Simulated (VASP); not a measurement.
# HfH3F (I-4m2) in VASP: relaxation of cell and atoms with PBE

Aim: the relaxation of cell and atoms of HfH3F with PBE.

Program: VASP 6.6.1. These are calculated values, not measurements. Logs are shortened: lines on timing, memory, paths and dates and some standing lists are left out, and cuts for length are marked.

## (1) The cell of the first run

It takes space group I-4m2 (No. 119, tetragonal). Conventional cell: a = 3.481 Å, b = 3.481 Å, c = 8.609 Å, α = 90.00°, β = 90.00°, γ = 90.00°. Hf (site symmetry -4m2) has 8 H at 2.07 to 2.46 Å and 4 F at 2.77 Å within 2.8 Å. Within 2.7 Å of H (site symmetry 2mm) lie 3 H at 2.07 Å and 2 Hf at 2.07 Å and 4 F at 2.67 Å. Within 2.8 Å of H (site symmetry -4m2) lie 4 H at 2.07 Å and 4 Hf at 2.46 Å and 4 F at 2.77 Å. Within 3.5 Å of F (site symmetry -4m2) lie 14 H at 2.67 to 3.27 Å and 4 Hf at 2.77 Å and 4 F at 3.48 Å.

The cell was generated, and may not be a known phase.

## (2) Relaxation of cell and atoms, PBE

The input, INCAR:

```
PREC = Accurate ; ENCUT = 600
EDIFF = 1E-7 ; ISMEAR = 0
SIGMA = 0.15 ; LREAL = False
LASPH = True ; NELM = 120
ALGO = Normal ; ISIF = 3
LWAVE = False ; LCHARG = False
GGA = PE ; IBRION = 2
NSW = 36 ; EDIFFG = -0.08
GGA_COMPAT = False ; NELMIN = 4
```

The input, KPOINTS:

```
regular mesh
0
Gamma
  5 5 5
```

The input, POSCAR:

```
HfH3F
1.0
   -1.7405138400      1.7405138400      4.3045823300
    1.7405138400     -1.7405138400      4.3045823300
    1.7405138400      1.7405138400     -4.3045823300
Hf H F
1 3 1
Direct
    0.2500000000      0.7500000000      0.5000000000
    0.6199787900      0.6199787900      0.0000000000
    0.3800212100      0.3800212100      0.0000000000
    0.7500000000      0.2500000000      0.5000000000
    0.0000000000      0.0000000000      0.0000000000
```

Potentials or basis: VASP PAW PBE potentials, release 64 (Hf_pv, H, F).

Launch:

```bash
cat potpaw_PBE.64/Hf_pv/POTCAR potpaw_PBE.64/H/POTCAR potpaw_PBE.64/F/POTCAR > POTCAR
mpirun -np 1 vasp_std > vasp.out
```

OUTCAR:

```text
PREC = Accurate
   ENCUT = 600
   EDIFF = 1E-7
   ISMEAR = 0
   LREAL = False
   LASPH = True
   NELM = 120
   ISIF = 3
   GGA = PE
   IBRION = 2
   NSW = 36
   EDIFFG = -0.08
   NELMIN = 4

 ion  position               nearest neighbor table
   1  0.250  0.750  0.500-   3 2.07   2 2.07   3 2.07   2 2.07   5 2.77   5 2.77   5 2.77   5 2.77

   2  0.620  0.620  0.000-   1 2.07   1 2.07
   3  0.380  0.380  0.000-   1 2.07   1 2.07
   4  0.750  0.250  0.500-
   5  0.000  0.000  0.000-   1 2.77   1 2.77   1 2.77   1 2.77

  LATTYP: Found a body centered tetragonal cell.
 ALAT       =     3.4810276800
 C/A-ratio  =     2.4731675388

  Lattice vectors:

 A1 = (  -1.7405138400,   1.7405138400,   4.3045823300)
 A2 = (   1.7405138400,  -1.7405138400,   4.3045823300)
 A3 = (   1.7405138400,   1.7405138400,  -4.3045823300)

Analysis of symmetry for initial positions (statically):
=====================================================================
 Subroutine PRICEL returns:
 Original cell was already a primitive cell.

 Routine SETGRP: Setting up the symmetry group for a
 body centered tetragonal supercell.

 Subroutine GETGRP returns: Found  8 space group operations
 (whereof  8 operations were pure point group operations)
 out of a pool of 16 trial point group operations.

The static configuration has the point symmetry D_2d.

Analysis of symmetry for dynamics (positions and initial velocities):
=====================================================================
 Subroutine PRICEL returns:
 Original cell was already a primitive cell.

 Routine SETGRP: Setting up the symmetry group for a
 body centered tetragonal supercell.

 Subroutine GETGRP returns: Found  8 space group operations
 (whereof  8 operations were pure point group operations)
 out of a pool of 16 trial point group operations.

The dynamic configuration has the point symmetry D_2d.

 Subroutine INISYM returns: Found  8 space group operations
 (whereof  8 operations are pure point group operations),
 and found     1 'primitive' translations

----------------------------------------------------------------------------------------

                                     Primitive cell

  volume of cell :      52.1610

  direct lattice vectors                    reciprocal lattice vectors
    -1.740513840  1.740513840  4.304582330     0.000000000  0.287271488  0.116155288
     1.740513840 -1.740513840  4.304582330     0.287271488  0.000000000  0.116155288
     1.740513840  1.740513840 -4.304582330     0.287271488  0.287271488  0.000000000

  length of vectors
     4.958649603  4.958649603  4.958649603     0.309866033  0.309866033  0.406263234

  position of ions in fractional coordinates (direct lattice)
     0.250000000  0.750000000  0.500000000
     0.619978790  0.619978790  0.000000000
     0.380021210  0.380021210  0.000000000
     0.750000000  0.250000000  0.500000000
     0.000000000  0.000000000  0.000000000

  ion indices of the primitive-cell ions
   primitive index   ion index
                 1           1
                 2           2
                 3           3
                 4           4
                 5           5

----------------------------------------------------------------------------------------

 KPOINTS: regular mesh

Automatic generation of k-mesh.
 Grid dimensions read from file:
 generate k-points for:    5    5    5

 Generating k-lattice:

  Cartesian coordinates                     Fractional coordinates (reciprocal lattice)
     0.000000000  0.057454298  0.023231058     0.200000000 -0.000000000  0.000000000
     0.057454298  0.000000000  0.023231058    -0.000000000  0.200000000  0.000000000
     0.057454298  0.057454298  0.000000000     0.000000000  0.000000000  0.200000000

  Length of vectors
     0.061973207  0.061973207  0.081252647

  Shift w.r.t. Gamma in fractional coordinates (k-lattice)
     0.000000000  0.000000000  0.000000000

 Subroutine IBZKPT returns following result:
 ===========================================

 Found     18 irreducible k-points:

 Following reciprocal coordinates:
            Coordinates               Weight
  0.000000  0.000000  0.000000      1.000000
  0.200000  0.000000  0.000000      8.000000
  0.400000 -0.000000  0.000000      8.000000
  0.200000  0.200000  0.000000      8.000000
  0.400000  0.200000 -0.000000     16.000000
 -0.400000  0.200000 -0.000000     16.000000
[... 10 lines left out ...]
 -0.400000  0.400000  0.400000      4.000000
 -0.400000 -0.400000  0.400000      2.000000
   k-points           NKPTS =     18   k-points in BZ     NKDIM =     18   number of bands    NBANDS=     14
   number of dos      NEDOS =    301   number of ions     NIONS =      5
   total plane-waves  NPLWV =  64000
   dimension x,y,z NGX =    40 NGY =   40 NGZ =   40
   dimension x,y,z NGXF=    80 NGYF=   80 NGZF=   80
   ions per type =               1   3   1
   NGX,Y,Z   is equivalent  to a cutoff of  13.41, 13.41, 13.41 a.u.
   NGXF,Y,Z  is equivalent  to a cutoff of  26.82, 26.82, 26.82 a.u.
 SYSTEM =  unknown system
   PREC   = accura    normal or accurate (medium, high low for compatibility)
   ISTART =      0    job   : 0-new  1-cont  2-samecut
   ICHARG =      2    charge: 1-file 2-atom 10-const
   ISPIN  =      1    spin polarized calculation?
   LNONCOLLINEAR =      F non collinear calculations
   LSORBIT =      F    spin-orbit coupling
   LASPH  =      T    aspherical Exc in radial PAW
   ENCUT  =  600.0 eV  44.10 Ry    6.64 a.u.   9.90  9.90  9.90*2*pi/ulx,y,z
   NELM   =    120;   NELMIN=  4; NELMDL= -5     # of ELM steps
   EDIFF  = 0.1E-06   stopping-criterion for ELM
   LREAL  =      F    real-space projection
   EDIFFG = -.8E-01   stopping-criterion for IOM
   NSW    =     36    number of steps for IOM
   IBRION =      2    ionic relax: 0-MD 1-quasi-New 2-CG
   NFREE  =      1    steps in history (QN), initial steepest desc. (CG)
   ISIF   =      3    stress and relaxation
   ISYM   =      2    0-nonsym 1-usesym 2-fastsym
   POTIM  = 0.5000    time-step for ionic-motion
   TEBEG  =    0.0;   TEEND  =   0.0 temperature during run
   PSTRESS=    0.0 pullay stress
   NELECT =      20.0000    total number of electrons
   NUPDOWN=      -1.0000    fix difference up-down
   EMIN   =  10.00;   EMAX   =-10.00  energy-range for DOS
   EFERMI =   0.00;   METHOD = LEGACY
   ISMEAR =     0;   SIGMA  =   0.15  broadening in eV -4-tet -1-fermi 0-gaus
   EFERMI_NEDOS =   21; number of points for ismear=-14 and -15
   IALGO  =     38    algorithm
   IMIX   =      4    mixing-type and parameters
     AMIX     =   0.40;   BMIX     =  1.00
     AMIX_MAG =   1.60;   BMIX_MAG =  1.00
  volume/ion in A,a.u.               =      10.43        70.40
  Fermi-wavevector in a.u.,A,eV,Ry     =   1.189331  2.247510 19.245562  1.414509
  Thomas-Fermi vector in A             =   2.325441
   LORBIT       =      0    0 simple, 1 ext, 2 COOP (PROOUT), +10 PAW based schemes
   GGA     = PE    functional components
   LHFCALC =     F    Hartree Fock is set to
   AEXX    =    0.0000 exact exchange contribution
   IVDW    =     0    specifies the selected vdW correction
   LEPSILON=     F    determine dielectric tensor
   LRPA    =     F    only Hartree local field effects (RPA)
 conjugate gradient relaxation of ions
 non-spin polarized calculation
 Gauss-broadening in eV      SIGMA  =   0.15
  energy-cutoff  :      600.00
  volume of cell :       52.16
 maximum number of plane-waves:      1757
   NGX = 19   NGY = 19   NGZ = 19

--------------------------------------- Ionic step        1  -------------------------------------------

 number of electron      19.9999999 magnetization

 Free energy of the ion-electron system (eV)
  ---------------------------------------------------
  ext. energy  EPLUGINS =         0.00000000
  ---------------------------------------------------
  free energy    TOTEN  =       -24.77946440 eV

  energy without entropy =      -24.77940147  energy(sigma->0) =      -24.77943293

 E-fermi :   2.1641     XC(G=0):  -9.6461

 val. band max:        1.8707719089   @ k =  -0.4000  -0.4000   0.4000
 cond. band min:       2.5025174442   @ k =  -0.4000  -0.4000   0.2000
 fundamental gap:      0.6317455353
 Fermi energy:         2.1641169859

 k-point     1 :       0.0000    0.0000    0.0000
  band No.  band energies     occupation
      1     -30.6239      2.00000
      2     -30.4225      2.00000
      3     -30.4225      2.00000
      4     -21.0240      2.00000
      5      -5.9188      2.00000
      6      -3.2800      2.00000
      7      -2.3575      2.00000
      8      -2.3575      2.00000
      9      -1.8213      2.00000
     10       0.5763      2.00000
     11       4.0931      0.00000
     12       4.0931      0.00000
     13       4.6363      0.00000
     14       5.3051      0.00000
[... 323 lines left out ...]
  energy  without entropy=      -24.7794014652  energy(sigma->0) =      -24.77943293

--------------------------------------- Ionic step        2  -------------------------------------------

 number of electron      20.0000001 magnetization

 E-fermi :   3.7537     XC(G=0): -10.5299

 val. band max:        3.4171050734   @ k =  -0.4000  -0.4000   0.4000
 cond. band min:       4.1309307925   @ k =  -0.4000  -0.4000   0.2000
 fundamental gap:      0.7138257191
 Fermi energy:         3.7537336806

 k-point     1 :       0.0000    0.0000    0.0000
  band No.  band energies     occupation
      1     -28.6342      2.00000
      2     -28.3457      2.00000
      3     -28.3457      2.00000
      4     -20.6887      2.00000
      5      -5.5090      2.00000
      6      -2.9586      2.00000
      7      -1.9044      2.00000
      8      -1.9044      2.00000
      9      -1.0133      2.00000
     10       1.7692      2.00000
     11       6.2533      0.00000
     12       6.2533      0.00000
     13       6.9692      0.00000
     14       7.6699      0.00000
[... 518 lines left out ...]
  energy  without entropy=      -25.8965818931  energy(sigma->0) =      -25.89658255

--------------------------------------- Ionic step        8  -------------------------------------------

 number of electron      20.0000002 magnetization

 Free energy of the ion-electron system (eV)
  ---------------------------------------------------
  ext. energy  EPLUGINS =         0.00000000
  ---------------------------------------------------
  free energy    TOTEN  =       -25.90176341 eV

  energy without entropy =      -25.90176261  energy(sigma->0) =      -25.90176301

 E-fermi :   4.8022     XC(G=0): -11.0356

 val. band max:        4.3730340797   @ k =  -0.4000  -0.4000   0.4000
 cond. band min:       5.2641473547   @ k =  -0.4000  -0.4000   0.2000
 fundamental gap:      0.8911132749
 Fermi energy:         4.8021878013

 k-point     1 :       0.0000    0.0000    0.0000
  band No.  band energies     occupation
      1     -27.6115      2.00000
      2     -27.2589      2.00000
      3     -27.2589      2.00000
      4     -20.6843      2.00000
      5      -4.8652      2.00000
      6      -2.8918      2.00000
      7      -1.9372      2.00000
      8      -1.9372      2.00000
      9       0.2549      2.00000
     10       2.0878      2.00000
     11       7.4639      0.00000
     12       7.4639      0.00000
     13       8.0962      0.00000
     14       9.0608      0.00000
[... 319 lines left out ...]
  FREE ENERGIE OF THE ION-ELECTRON SYSTEM (eV)
  ---------------------------------------------------
  free  energy   TOTEN  =       -25.9017634077 eV

  energy  without entropy=      -25.9017626094  energy(sigma->0) =      -25.90176301

 reached required accuracy - stopping structural energy minimisation
```

It took 2 min on 1 thread of Intel Xeon 8481C, shared host; peak memory 0.27 GiB.

What came out:

| Property | Result |
| --- | --- |
| Free energy | -25.9018 eV |
| Relaxed volume | 7.72 Å³/atom |
| Relaxed cell | a = 4.384 Å, b = 4.384 Å, c = 4.384 Å, α = 137.09°, β = 137.09°, γ = 62.30° |
| Space group after relaxing (to 0.1 Å) | I-4m2 (No. 119) |
| Energy gained by relaxing | 224.5 meV/atom |
| Ionic steps | 8 |
| Pressure after relaxing | -0.7 GPa |
| Largest force after relaxing | 0.048 eV/Å |
| Band gap on the k mesh | 0.89 eV (least direct gap 1.47 eV) |

Forces in eV/Å, atoms in the order of the input:
```
Hf   0.000  0.000  0.000
H    0.000  0.000 -0.048
H    0.000  0.000  0.048
H    0.000  0.000  0.000
F    0.000  0.000  0.000
```

The path:
```tsv
step	energy change (eV)	largest force (eV/Å)	pressure (GPa)	volume (Å³)
1	0.0000	0.5823	-20.84	52.16
2	-0.9564	0.2085	-8.16	42.57
3	-1.0294	0.5166	-1.46	40.06
4	-1.0303	0.5572	-0.50	39.76
5	-1.0756	0.4376	-0.24	39.28
6	-1.1157	0.1206	1.29	38.04
7	-1.1171	0.1745	0.98	38.24
8	-1.1223	0.0483	-0.66	38.59
```

Final structure:
```yaml
crystal:
  lattice:
    - [-1.60352, 1.60352, 3.75212]
    - [1.60352, -1.60352, 3.75212]
    - [1.60352, 1.60352, -3.75212]
  atoms:
    - { symbol: Hf, position: [0.25000, 0.75000, 0.50000] }
    - { symbol: H, position: [0.61135, 0.61135, 0.00000] }
    - { symbol: H, position: [0.38865, 0.38865, 0.00000] }
    - { symbol: H, position: [0.75000, 0.25000, 0.50000] }
    - { symbol: F, position: [0.00000, 0.00000, 0.00000] }
```

Caveat: the volume moved by over 15 % at a fixed basis, so the end points are rough; spin-orbit coupling is left out, which moves the levels of the heavy elements; the relaxation stopped at a loose force limit of 0.08 eV/Å, so its end isn't a converged minimum. A k mesh can miss the band edges.
